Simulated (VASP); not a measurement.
# Ba3SbP (P1) in VASP: single point with PBE

Aim: the single point of Ba3SbP with PBE.

Everything below comes from runs of VASP 6.6.1. Logs are shortened: lines on timing, memory, paths and dates and some standing lists are left out, and cuts for length are marked.

## 1. The cell of the first run

The typed cell holds 5 atoms: a = 6.113 Å, b = 6.113 Å, c = 6.113 Å, α = 90.00°, β = 90.00°, γ = 90.00°.

## 2. Single point, PBE (atoms moved at random)

Contents of INCAR:

```
SYSTEM = Ba3SbP
  ALGO = Normal
  EDIFF = 1E-6
  ENCUT = 500
  GGA = PE
  GGA_COMPAT = .False.
  ISIF = 2
  ISMEAR = -1
  LASPH = .True.
  LCHARG = .True.
  LELF = .True.
  LREAL = .False.
  LVHAR = .True.
  LWAVE = .False.
  NBANDS = 33
  NELM = 120
  PREC = Accurate
  SIGMA = 0.05
```

Contents of KPOINTS:

```
k-points
0
Gamma
  5 5 5
  0 0 0
```

Contents of POSCAR:

```
Ba3SbP
1.0
    6.1131770000      0.0000000000      0.0000000000
    0.0000000000      6.1131770000      0.0000000000
    0.0000000000      0.0000000000      6.1131770000
Ba Sb P
3 1 1
Direct
    0.5035290000      0.5058860000     -0.0037990000
    0.5033750000      0.0125300000      0.4976140000
    0.0079740000      0.5019610000      0.4997940000
   -0.0042760000     -0.0061000000     -0.0027160000
    0.5158870000      0.4975550000      0.5014720000
```

Potentials or basis: VASP PAW PBE potentials, release 64 (Ba_sv, Sb_d_GW, P).

The run is started by

```console
> cat potpaw_PBE.64/Ba_sv/POTCAR potpaw_PBE.64/Sb_d_GW/POTCAR potpaw_PBE.64/P/POTCAR > POTCAR
> mpirun -np 1 vasp_std > vasp.out
```

OUTCAR:

```text
SYSTEM = Ba3SbP
   EDIFF = 1E-6
   ENCUT = 500
   GGA = PE
   ISIF = 2
   ISMEAR = -1
   LASPH = .True.
   LREAL = .False.
   NELM = 120
   PREC = Accurate

 ion  position               nearest neighbor table
   1  0.504  0.506  0.996-   5 3.03   5 3.09   2 4.29   3 4.29   2 4.30   3 4.32   3 4.33   2 4.35
                             3 4.36   2 4.36
   2  0.503  0.013  0.498-   5 2.97   5 3.15   3 4.26   1 4.29   3 4.30   1 4.30   1 4.35   3 4.35
                             1 4.36   3 4.39
   3  0.008  0.502  0.500-   5 3.01   5 3.11   2 4.26   1 4.29   2 4.30   1 4.32   1 4.33   2 4.35
                             1 4.36   2 4.39
   4  0.996  0.994  0.997-
   5  0.516  0.498  0.501-   2 2.97   3 3.01   1 3.03   1 3.09   3 3.11   2 3.15

  LATTYP: Found a simple cubic cell.
 ALAT       =     6.1131770000

  Lattice vectors:

 A1 = (   6.1131770000,   0.0000000000,   0.0000000000)
 A2 = (   0.0000000000,   6.1131770000,   0.0000000000)
 A3 = (   0.0000000000,   0.0000000000,   6.1131770000)

Analysis of symmetry for initial positions (statically):
=====================================================================
 Subroutine PRICEL returns:
 Original cell was already a primitive cell.

 Routine SETGRP: Setting up the symmetry group for a
 simple cubic supercell.

 Subroutine GETGRP returns: Found  1 space group operations
 (whereof  1 operations were pure point group operations)
 out of a pool of 48 trial point group operations.

The static configuration has the point symmetry C_1 .

Analysis of symmetry for dynamics (positions and initial velocities):
=====================================================================
 Subroutine PRICEL returns:
 Original cell was already a primitive cell.

 Routine SETGRP: Setting up the symmetry group for a
 simple cubic supercell.

 Subroutine GETGRP returns: Found  1 space group operations
 (whereof  1 operations were pure point group operations)
 out of a pool of 48 trial point group operations.

The dynamic configuration has the point symmetry C_1 .

 Subroutine INISYM returns: Found  1 space group operations
 (whereof  1 operations are pure point group operations),
 and found     1 'primitive' translations

----------------------------------------------------------------------------------------

                                     Primitive cell

  volume of cell :     228.4551

  direct lattice vectors                    reciprocal lattice vectors
     6.113177000  0.000000000  0.000000000     0.163581064  0.000000000  0.000000000
     0.000000000  6.113177000  0.000000000     0.000000000  0.163581064  0.000000000
     0.000000000  0.000000000  6.113177000     0.000000000  0.000000000  0.163581064

  length of vectors
     6.113177000  6.113177000  6.113177000     0.163581064  0.163581064  0.163581064

  position of ions in fractional coordinates (direct lattice)
     0.503529000  0.505886000  0.996201000
     0.503375000  0.012530000  0.497614000
     0.007974000  0.501961000  0.499794000
     0.995724000  0.993900000  0.997284000
     0.515887000  0.497555000  0.501472000

  ion indices of the primitive-cell ions
   primitive index   ion index
                 1           1
                 2           2
                 3           3
                 4           4
                 5           5

----------------------------------------------------------------------------------------

 KPOINTS: k-points

Automatic generation of k-mesh.
 Grid dimensions read from file:
 generate k-points for:    5    5    5

 Generating k-lattice:

  Cartesian coordinates                     Fractional coordinates (reciprocal lattice)
     0.032716213  0.000000000  0.000000000     0.200000000  0.000000000  0.000000000
     0.000000000  0.032716213  0.000000000     0.000000000  0.200000000  0.000000000
     0.000000000  0.000000000  0.032716213     0.000000000  0.000000000  0.200000000

  Length of vectors
     0.032716213  0.032716213  0.032716213

  Shift w.r.t. Gamma in fractional coordinates (k-lattice)
     0.000000000  0.000000000  0.000000000

 Subroutine IBZKPT returns following result:
 ===========================================

 Found     63 irreducible k-points:

 Following reciprocal coordinates:
            Coordinates               Weight
  0.000000  0.000000  0.000000      1.000000
  0.200000  0.000000  0.000000      2.000000
  0.000000  0.200000  0.000000      2.000000
  0.000000  0.000000  0.200000      2.000000
  0.400000  0.000000  0.000000      2.000000
  0.000000  0.400000  0.000000      2.000000
[... 16 lines left out ...]
  0.000000 -0.200000  0.400000      2.000000
  0.400000 -0.200000  0.000000      2.000000
 [... further k-points ...]
   k-points           NKPTS =     63   k-points in BZ     NKDIM =     63   number of bands    NBANDS=     33
   number of dos      NEDOS =    301   number of ions     NIONS =      5
   total plane-waves  NPLWV = 110592
   dimension x,y,z NGX =    48 NGY =   48 NGZ =   48
   dimension x,y,z NGXF=    96 NGYF=   96 NGZF=   96
   ions per type =               3   1   1
   NGX,Y,Z   is equivalent  to a cutoff of  13.05, 13.05, 13.05 a.u.
   NGXF,Y,Z  is equivalent  to a cutoff of  26.11, 26.11, 26.11 a.u.
 SYSTEM =  Ba3SbP
   PREC   = accura    normal or accurate (medium, high low for compatibility)
   ISTART =      0    job   : 0-new  1-cont  2-samecut
   ICHARG =      2    charge: 1-file 2-atom 10-const
   ISPIN  =      1    spin polarized calculation?
   LNONCOLLINEAR =      F non collinear calculations
   LSORBIT =      F    spin-orbit coupling
   LASPH  =      T    aspherical Exc in radial PAW
   ENCUT  =  500.0 eV  36.75 Ry    6.06 a.u.  11.15 11.15 11.15*2*pi/ulx,y,z
   NELM   =    120;   NELMIN=  2; NELMDL= -5     # of ELM steps
   EDIFF  = 0.1E-05   stopping-criterion for ELM
   LREAL  =      F    real-space projection
   EDIFFG = 0.1E-04   stopping-criterion for IOM
   NSW    =      0    number of steps for IOM
   IBRION =     -1    ionic relax: 0-MD 1-quasi-New 2-CG
   NFREE  =      0    steps in history (QN), initial steepest desc. (CG)
   ISIF   =      2    stress and relaxation
   ISYM   =      2    0-nonsym 1-usesym 2-fastsym
   POTIM  = 0.5000    time-step for ionic-motion
   TEBEG  =    0.0;   TEEND  =   0.0 temperature during run
   PSTRESS=    0.0 pullay stress
   NELECT =      50.0000    total number of electrons
   NUPDOWN=      -1.0000    fix difference up-down
   EMIN   =  10.00;   EMAX   =-10.00  energy-range for DOS
   EFERMI =   0.00;   METHOD = LEGACY
   ISMEAR =    -1;   SIGMA  =   0.05  broadening in eV -4-tet -1-fermi 0-gaus
   EFERMI_NEDOS =   21; number of points for ismear=-14 and -15
   IALGO  =     38    algorithm
   IMIX   =      4    mixing-type and parameters
     AMIX     =   0.40;   BMIX     =  1.00
     AMIX_MAG =   1.60;   BMIX_MAG =  1.00
  volume/ion in A,a.u.               =      45.69       308.34
  Fermi-wavevector in a.u.,A,eV,Ry     =   0.986577  1.864361 13.243028  0.973335
  Thomas-Fermi vector in A             =   2.117968
   LORBIT       =      0    0 simple, 1 ext, 2 COOP (PROOUT), +10 PAW based schemes
   GGA     = PE    functional components
   LHFCALC =     F    Hartree Fock is set to
   AEXX    =    0.0000 exact exchange contribution
   IVDW    =     0    specifies the selected vdW correction
   LEPSILON=     F    determine dielectric tensor
   LRPA    =     F    only Hartree local field effects (RPA)
 non-spin polarized calculation
  energy-cutoff  :      500.00
  volume of cell :      228.46
 maximum number of plane-waves:      5809
 NGX is ok and might be reduce to    48

 number of electron      49.9999990 magnetization

 Free energy of the ion-electron system (eV)
  ---------------------------------------------------
  ext. energy  EPLUGINS =         0.00000000
  ---------------------------------------------------
  free energy    TOTEN  =       -19.45854985 eV

  energy without entropy =      -19.45808869  energy(sigma->0) =      -19.45831927

 E-fermi :   2.1432     XC(G=0):  -7.9210

 val. band max:        1.9776861303   @ k =   0.0000   0.0000   0.0000
 cond. band min:       2.2772229412   @ k =   0.0000   0.0000   0.0000
 fundamental gap:      0.2995368109
 Fermi energy:         2.1432414820

 k-point     1 :       0.0000    0.0000    0.0000
  band No.  band energies     occupation
      1     -26.2659      2.00000
      2     -26.2022      2.00000
      3     -26.1941      2.00000
      4     -25.7533      2.00000
      5     -25.7532      2.00000
      6     -25.7531      2.00000
[... 25 lines left out ...]
     32       5.1950      0.00000
     33       5.1985      0.00000

 k-point     2 :       0.2000    0.0000    0.0000
  band No.  band energies     occupation
      1     -26.2601      2.00000
      2     -26.2065      2.00000
      3     -26.1953      2.00000
      4     -25.7533      2.00000
      5     -25.7532      2.00000
      6     -25.7531      2.00000
[... 25 lines left out ...]
     32       4.9156      0.00000
     33       5.5108      0.00000

 k-point     3 :       0.0000    0.2000    0.0000
  band No.  band energies     occupation
      1     -26.2607      2.00000
      2     -26.2023      2.00000
      3     -26.1990      2.00000
      4     -25.7533      2.00000
      5     -25.7532      2.00000
      6     -25.7531      2.00000
[... 25 lines left out ...]
     32       4.9232      0.00000
     33       5.6396      0.00000

 k-point     4 :       0.0000    0.0000    0.2000
  band No.  band energies     occupation
      1     -26.2600      2.00000
      2     -26.2072      2.00000
      3     -26.1947      2.00000
      4     -25.7533      2.00000
      5     -25.7532      2.00000
      6     -25.7531      2.00000
[... 673 lines left out ...]
     32       4.9729      0.00000
     33       5.0637      0.00000

 k-point    23 :       0.0000   -0.2000    0.4000
  band No.  band energies     occupation
      1     -26.2420      2.00000
      2     -26.2203      2.00000
      3     -26.1991      2.00000
      4     -25.7533      2.00000
      5     -25.7532      2.00000
      6     -25.7530      2.00000
[... 25 lines left out ...]
     32       4.9848      0.00000
     33       5.0377      0.00000

 k-point    24 :       0.4000   -0.2000    0.0000
  band No.  band energies     occupation
      1     -26.2426      2.00000
      2     -26.2188      2.00000
      3     -26.2000      2.00000
      4     -25.7532      2.00000
      5     -25.7532      2.00000
      6     -25.7531      2.00000
[... 25 lines left out ...]
     32       4.9875      0.00000
     33       5.0191      0.00000

 [... further k-points ...]

------------------------ aborting loop because EDIFF is reached ----------------------------------------

  FORCE on cell =-STRESS in cart. coord.  units (eV):
  Direction    XX          YY          ZZ          XY          YZ          ZX
  --------------------------------------------------------------------------------------
  -------------------------------------------------------------------------------------
  Total       -0.1091705      0.0369040     -0.1867424      0.0270387      0.0176526     -0.0042024
  in kB       -0.7656232      0.2588113     -1.3096421      0.1896246      0.1237996     -0.0294716
  external PRESSURE =      -0.6054847 kB  Pullay stress =       0.0000000 kB

 VOLUME and BASIS-vectors are now :
 -----------------------------------------------------------------------------
  energy-cutoff  :      500.00
  volume of cell :      228.46
      direct lattice vectors                 reciprocal lattice vectors
     6.113177000  0.000000000  0.000000000     0.163581064  0.000000000  0.000000000
     0.000000000  6.113177000  0.000000000     0.000000000  0.163581064  0.000000000
     0.000000000  0.000000000  6.113177000     0.000000000  0.000000000  0.163581064

 POSITION                                       TOTAL-FORCE (eV/Angst)
 -----------------------------------------------------------------------------------
      3.07816      3.09257      6.08995         0.033838      0.113530      0.161953
      3.07722      0.07660      3.04200         0.031434     -0.535232     -0.021743
      0.04875      3.06858      3.05533         0.088702      0.107422     -0.017371
      6.08704      6.07589      6.09657         0.052471     -0.006760      0.003794
      3.15371      3.04164      3.06559        -0.206446      0.321040     -0.126632
 -----------------------------------------------------------------------------------
    total drift:                                0.000856     -0.001115      0.002040

  FREE ENERGIE OF THE ION-ELECTRON SYSTEM (eV)
  ---------------------------------------------------
  free  energy   TOTEN  =       -19.4585498468 eV

  energy  without entropy=      -19.4580886899  energy(sigma->0) =      -19.45831927
```

Wall time 10 min (1 thread of AMD EPYC 7R43 (Zen 3), shared host); peak memory 0.61 GiB.

Results:

```yaml
Free_energy: -19.4585 eV
Pressure: -0.1 GPa
Largest_force: 0.537 eV/Å
Band_gap_on_the_k_mesh: 0.30 eV
```

Forces in eV/Å, atoms in the order of the input:
```
Ba   0.034  0.114  0.162
Ba   0.031 -0.535 -0.022
Ba   0.089  0.107 -0.017
Sb   0.052 -0.007  0.004
P   -0.206  0.321 -0.127
```

Stress tensor (GPa, compression positive):
```
-0.08  0.02  0.00
 0.02  0.03  0.01
 0.00  0.01 -0.13
```

Levels at points of the mesh, in eV from the valence-band top:
```
           k point  band 23  band 24  band 25  band 26  band 27  band 28
(0.00, 0.00, 0.00)    -0.05    -0.04     0.00     0.30     0.52     0.52
```

Caveat: the cell differs from its parent crystal (atoms moved at random); semilocal functionals underestimate gaps, and a narrow one can read as zero; spin-orbit coupling is left out, which moves the levels of the heavy elements. A k mesh can miss the band edges.
